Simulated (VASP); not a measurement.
# BaS (R3m) in VASP: single point with HSE06

Aim: the single point of BaS with HSE06.

Program: VASP 6.6.1. These are calculated values, not measurements. Logs are shortened: lines on timing, memory, paths and dates and some standing lists are left out, and cuts for length are marked.

## 1. The cell of the first run

It takes space group R3m (No. 160, trigonal). Conventional cell: a = 5.258 Å, b = 5.258 Å, c = 11.092 Å, α = 90.00°, β = 90.00°, γ = 120.00°. Within 4.0 Å of Ba (site symmetry 3m) lie 4 S at 3.03 to 3.11 Å. S (site symmetry 3m) has 4 Ba at 3.03 to 3.11 Å within 4.0 Å.

## 2. Single point, HSE06 (epitaxial 111 strain +5.6%)

The input, POSCAR:

```
BaS
1.0
   -0.3439649086      3.3739416862      3.3739416862
    3.3739416862     -0.3439649086      3.3739416862
    3.3739416862      3.3739416862     -0.3439649086
Ba S
1 1
Direct
   -0.0117728300     -0.0117728300     -0.0117728300
    0.2617728300      0.2617728300      0.2617728300
```

The input, INCAR.step1:

```
  PREC = Accurate
  ENCUT = 520
  EDIFF = 1E-5
  ISMEAR = 0
  SIGMA = 0.01
  LREAL = False
  LASPH = True
  NELM = 60
  ALGO = Normal
  ISIF = 2
  LWAVE = True
  LCHARG = False
  NBANDS = 15
  GGA = PE
```

The input, INCAR.step2:

```
  PREC = Accurate
  ENCUT = 520
  EDIFF = 1E-6
  ISMEAR = 0
  SIGMA = 0.01
  LREAL = False
  LASPH = True
  NELM = 60
  ALGO = Normal
  ISIF = 2
  LWAVE = False
  LCHARG = False
  GGA = PE
  LHFCALC = True
  HFSCREEN = 0.2079
  PRECFOCK = Normal
  NBANDS = 15
  ISTART = 1
```

The input, KPOINTS:

```
regular mesh
0
Gamma
  4 4 4
```

Potentials or basis: VASP PAW PBE potentials, release 64 (Ba_sv, S).

The run is started by

```
$ cat potpaw_PBE.64/Ba_sv/POTCAR potpaw_PBE.64/S/POTCAR > POTCAR
$ cp INCAR.step1 INCAR
$ mpirun -np 1 vasp_std > vasp.out
$ cp INCAR.step2 INCAR
$ mpirun -np 1 vasp_std > vasp.out
```

OUTCAR:

```text
PREC = Accurate
   ENCUT = 520
   EDIFF = 1E-6
   ISMEAR = 0
   LREAL = False
   LASPH = True
   NELM = 60
   ISIF = 2
   GGA = PE
   LHFCALC = True
   HFSCREEN = 0.2079
   PRECFOCK = Normal
   ISTART = 1

 ion  position               nearest neighbor table
   1  0.988  0.988  0.988-   2 3.03   2 3.11   2 3.11   2 3.11
   2  0.262  0.262  0.262-   1 3.03   1 3.11   1 3.11   1 3.11

  LATTYP: Found a trigonal (rhomboedric) cell.
 ALAT       =     4.7838558572
 COS(alpha) =     0.3959946593

  Lattice vectors:

 A1 = (  -0.3439649086,   3.3739416862,   3.3739416862)
 A2 = (   3.3739416862,  -0.3439649086,   3.3739416862)
 A3 = (   3.3739416862,   3.3739416862,  -0.3439649086)

Analysis of symmetry for initial positions (statically):
=====================================================================
 Subroutine PRICEL returns:
 Original cell was already a primitive cell.

 Routine SETGRP: Setting up the symmetry group for a
 trigonal (rhombohedral) supercell.

 Subroutine GETGRP returns: Found  6 space group operations
 (whereof  6 operations were pure point group operations)
 out of a pool of 12 trial point group operations.

The static configuration has the point symmetry C_3v.

Analysis of symmetry for dynamics (positions and initial velocities):
=====================================================================
 Subroutine PRICEL returns:
 Original cell was already a primitive cell.

 Routine SETGRP: Setting up the symmetry group for a
 trigonal (rhombohedral) supercell.

 Subroutine GETGRP returns: Found  6 space group operations
 (whereof  6 operations were pure point group operations)
 out of a pool of 12 trial point group operations.

The dynamic configuration has the point symmetry C_3v.

 Subroutine INISYM returns: Found  6 space group operations
 (whereof  6 operations are pure point group operations),
 and found     1 'primitive' translations

----------------------------------------------------------------------------------------

                                     Primitive cell

  volume of cell :      88.5203

  direct lattice vectors                    reciprocal lattice vectors
    -0.343964909  3.373941686  3.373941686    -0.127260912  0.141707652  0.141707652
     3.373941686 -0.343964909  3.373941686     0.141707652 -0.127260912  0.141707652
     3.373941686  3.373941686 -0.343964909     0.141707652  0.141707652 -0.127260912

  length of vectors
     4.783855857  4.783855857  4.783855857     0.237397256  0.237397256  0.237397256

  position of ions in fractional coordinates (direct lattice)
[... 87 lines left out ...]
     AMIX_MAG =   1.60;   BMIX_MAG =  1.00
  volume/ion in A,a.u.               =      44.26       298.68
  Fermi-wavevector in a.u.,A,eV,Ry     =   0.925623  1.749173 11.657159  0.856777
  Thomas-Fermi vector in A             =   2.051497
   LORBIT       =      0    0 simple, 1 ext, 2 COOP (PROOUT), +10 PAW based schemes
   GGA     = PE    functional components
   LHFCALC =     T    Hartree Fock is set to
   PRECFOCK=normal    Normal, Fast or Accurate (Low or Medium for compatibility)
   ENCUT4O =  -1.0   cutoff for four orbital integrals eV
   NKREDX  =     1    reduce k-point grid by
   NKREDY  =     1    reduce k-point grid by
   NKREDZ  =     1    reduce k-point grid by
   AEXX    =    0.2500 exact exchange contribution
   HFSCREEN=    0.2079 screening length (either q_TF or 0.3 A-1)
   HFSCREENC=   0.2079 screening length for correlation (either q_TF or 0.3 A-1)
   ENCUTFOCK=  -1.0 apply spherical cutoff to Coloumb kernel
   IVDW    =     0    specifies the selected vdW correction
   LEPSILON=     F    determine dielectric tensor
   LRPA    =     F    only Hartree local field effects (RPA)
 non-spin polarized calculation
 Gauss-broadening in eV      SIGMA  =   0.01
  energy-cutoff  :      520.00
  volume of cell :       88.52
 maximum number of plane-waves:      2400
  NGX = 28; NGY = 28; NGZ = 28

 number of electron      16.0000000 magnetization

 Free energy of the ion-electron system (eV)
  ---------------------------------------------------
  ext. energy  EPLUGINS =         0.00000000
  ---------------------------------------------------
  free energy    TOTEN  =       -10.98795611 eV

  energy without entropy =      -10.98795611  energy(sigma->0) =      -10.98795611

 E-fermi :  -0.7276     XC(G=0):  -6.0234

 val. band max:       -0.8502217634   @ k =  -0.2500   0.5000   0.2500
 cond. band min:       2.6898808429   @ k =   0.0000   0.0000   0.0000
 fundamental gap:      3.5401026063
 Fermi energy:        -0.7276309713

 k-point     1 :       0.0000    0.0000    0.0000
  band No.  band energies     occupation
      1     -28.8417      2.00000
      2     -12.9997      2.00000
      3     -12.9446      2.00000
      4     -12.9446      2.00000
      5     -11.7020      2.00000
      6      -1.5725      2.00000
      7      -1.5725      2.00000
      8      -1.2178      2.00000
      9       2.6899      0.00000
     10       5.1865      0.00000
     11       5.1865      0.00000
     12       6.7729      0.00000
     13       7.3563      0.00000
     14       7.3563      0.00000
[... 203 lines left out ...]
      2     -13.6004      2.00000
      3     -13.0172      2.00000
      4     -13.0172      2.00000
      5     -11.2166      2.00000
      6      -1.4022      2.00000
      7      -1.4022      2.00000
      8      -1.2695      2.00000
      9       4.4985      0.00000
     10       5.5507      0.00000
     11       5.5507      0.00000
     12       5.6464      0.00000
     13       7.0424      0.00000
     14       7.0424      0.00000
     15       9.9586      0.00000

------------------------ aborting loop because EDIFF is reached ----------------------------------------

  FORCE on cell =-STRESS in cart. coord.  units (eV):
  Direction    XX          YY          ZZ          XY          YZ          ZX
  --------------------------------------------------------------------------------------
  -------------------------------------------------------------------------------------
  Total       -0.4947133     -0.4947133     -0.4947133      0.3307875      0.3307875      0.3307875
  in kB       -8.9540893     -8.9540893     -8.9540893      5.9871059      5.9871059      5.9871059
  external PRESSURE =      -8.9540893 kB  Pullay stress =       0.0000000 kB

 VOLUME and BASIS-vectors are now :
 -----------------------------------------------------------------------------
  energy-cutoff  :      520.00
  volume of cell :       88.52
      direct lattice vectors                 reciprocal lattice vectors
    -0.343964909  3.373941686  3.373941686    -0.127260912  0.141707652  0.141707652
     3.373941686 -0.343964909  3.373941686     0.141707652 -0.127260912  0.141707652
     3.373941686  3.373941686 -0.343964909     0.141707652  0.141707652 -0.127260912

 POSITION                                       TOTAL-FORCE (eV/Angst)
 -----------------------------------------------------------------------------------
      6.32853      6.32853      6.32853         0.009728      0.009728      0.009728
      1.67637      1.67637      1.67637        -0.009728     -0.009728     -0.009728
 -----------------------------------------------------------------------------------
    total drift:                                0.000672      0.000681      0.000664

  FREE ENERGIE OF THE ION-ELECTRON SYSTEM (eV)
  ---------------------------------------------------
  free  energy   TOTEN  =       -10.9879561122 eV

  energy  without entropy=      -10.9879561122  energy(sigma->0) =      -10.98795611
```

OUTCAR.step1:

```text
PREC = Accurate
   ENCUT = 520
   EDIFF = 1E-5
   ISMEAR = 0
   LREAL = False
[... 443 lines left out ...]
      6.32853      6.32853      6.32853         0.004953      0.004953      0.004953
      1.67637      1.67637      1.67637        -0.004953     -0.004953     -0.004953
 -----------------------------------------------------------------------------------
    total drift:                                0.000025      0.000025      0.000025

  FREE ENERGIE OF THE ION-ELECTRON SYSTEM (eV)
  ---------------------------------------------------
  free  energy   TOTEN  =        -9.6842077523 eV

  energy  without entropy=       -9.6842077523  energy(sigma->0) =       -9.68420775
```

OSZICAR.step1:

```text
N       E                     dE             d eps       ncg     rms          rms(c)
DAV:   1     0.896991743560E+02    0.89699E+02   -0.62497E+03   390   0.877E+02
DAV:   2    -0.353767724001E+01   -0.93237E+02   -0.82893E+02   495   0.166E+02
DAV:   3    -0.105022185614E+02   -0.69645E+01   -0.69084E+01   581   0.485E+01
DAV:   4    -0.106657746683E+02   -0.16356E+00   -0.16352E+00   501   0.761E+00
DAV:   5    -0.106702424164E+02   -0.44677E-02   -0.44677E-02   577   0.970E-01    0.492E+00
DAV:   6    -0.969454935400E+01    0.97569E+00   -0.13444E+00   446   0.632E+00    0.330E+00
DAV:   7    -0.965872934966E+01    0.35820E-01   -0.38079E-01   474   0.301E+00    0.244E+00
DAV:   8    -0.966942777585E+01   -0.10698E-01   -0.35718E-02   446   0.117E+00    0.747E-01
DAV:   9    -0.967979169691E+01   -0.10364E-01   -0.15998E-02   390   0.863E-01    0.384E-01
DAV:  10    -0.968268924227E+01   -0.28975E-02   -0.12065E-03   460   0.195E-01    0.137E-01
DAV:  11    -0.968414755049E+01   -0.14583E-02   -0.19701E-03   390   0.224E-01    0.325E-02
DAV:  12    -0.968418388391E+01   -0.36333E-04   -0.98959E-05   566   0.477E-02    0.329E-02
DAV:  13    -0.968420674256E+01   -0.22859E-04   -0.29502E-05   410   0.325E-02    0.124E-02
DAV:  14    -0.968420775227E+01   -0.10097E-05   -0.10083E-06   433   0.669E-03
   1 F= -.96842078E+01 E0= -.96842078E+01  d E =-.104457E-12
```

It took 6.7 min on 1 thread of Intel Xeon 6975P-C (Granite Rapids), shared host; peak memory 0.32 GiB.

What came out:

| Item | Value |
| --- | --- |
| Free energy | -10.9880 eV |
| Pressure | -0.9 GPa |
| Largest force | 0.017 eV/Å |
| Band gap on the k mesh | 3.54 eV (least direct gap 3.91 eV) |

Forces on the atoms (eV/Å):
```
Ba   0.010  0.010  0.010
S   -0.010 -0.010 -0.010
```

Caveat: the cell differs from its parent crystal (epitaxial 111 strain +5.6%); the structure was generated, so it needn't be the stable form of BaS; the PAW data sets were made with another functional, which shifts forces and pressure a little; spin-orbit coupling is left out, which moves the levels of the heavy elements.
